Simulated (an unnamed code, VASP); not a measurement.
# Ti2O in VASP and in the unnamed code

INCAR

```
PREC = Accurate
ENCUT = 520
EDIFF = 1E-6
ISMEAR = 0
SIGMA = 0.1
LREAL = F
LASPH = T
NELM = 60
ALGO = Normal
ISIF = 2
LWAVE = F
LCHARG = F
GGA = PS
NBANDS = 22
```

Contents of KPOINTS:

```
regular mesh
0
Gamma
  12 12 6
```

Contents of POSCAR:

```
Ti2O
1.0
    2.9432780955      0.0201131738     -0.0466091727
   -1.4542205283      2.5333845928      0.0388784197
   -0.0752446324      0.0290314697      4.7072549871
Ti O
2 1
Direct
    0.6755482196      0.3348340732      0.2828520726
    0.3249469338      0.6615028209      0.7101950052
    0.0014606901     -0.0158981989     -0.0027680215
```

Input for the unnamed code:

```yaml
crystal:
  lattice:
    - [2.9432780955, 0.0201131738, -0.0466091727]
    - [-1.4542205283, 2.5333845928, 0.0388784197]
    - [-0.0752446324, 0.0290314697, 4.7072549871]
  atoms:
    - { symbol: Ti, position: [0.6755482196, 0.3348340732, 0.2828520726] }
    - { symbol: Ti, position: [0.3249469338, 0.6615028209, 0.7101950052] }
    - { symbol: O, position: [0.0014606901, -0.0158981989, -0.0027680215] }
basis:
  ecutwfc: 420
kpoints:
  mp_grid: { grid: [12, 12, 6] }
hamiltonian:
  xc: pbesol
scf:
  occupations: { method: gaussian, width: 0.1 }
output:
  forces: true
  stress: true
  eigenvalues: true
```

Change from the starting cell: all atoms moved at random (sigma 0.04 Å), cell strained at random (1 %).

Alike in both runs: task single point; functional PBEsol; k mesh 12 × 12 × 6; occupations gaussian, width 0.1 eV; no spin polarisation.

|  | VASP | unnamed code |
| --- | --- | --- |
| version | VASP 6.6.1 | unnamed code |
| potentials or method | VASP PAW PBE potentials, release 64 (Ti_sv, O) | scalar-relativistic, plane waves, PAW |
| plane-wave cutoff (eV) | 520 | 420 |
| valence electrons in the cell | 30 | 30 |

```tsv
	VASP	unnamed code	unnamed code less VASP
gap on the k mesh at the Fermi level (eV)	none	none	-
pressure (GPa)	2.7	2.5	-0.20
traceless stress, the component that is largest in VASP (GPa)	7.20	7.19	-0.015
rms of the force components (eV/Å)	1.030	1.049	+0.0193
```

VASP's potentials were made for PBE, not for PBEsol. Atom by atom the forces differ by 0.020 eV/Å (rms over components). A gap of «none» marks a metal or a gap that the smearing closes. The functional is the same, so the differences come from potentials, cutoffs and numerics.

How long it took:

- unnamed code: 46 s of wall time on 1 thread of an Intel Xeon at 2.5 GHz (Skylake/Cascade Lake), started by `dft run input.yaml --threads 1 --pin off --max-ram 2560MiB --backend cpu --events-out ev --progress --plain --runs-dir out`.

Each time is that of a single run on a host shared with other jobs, which can slow it. A run may also have computed things that aren't shown. The unnamed code was a development build.
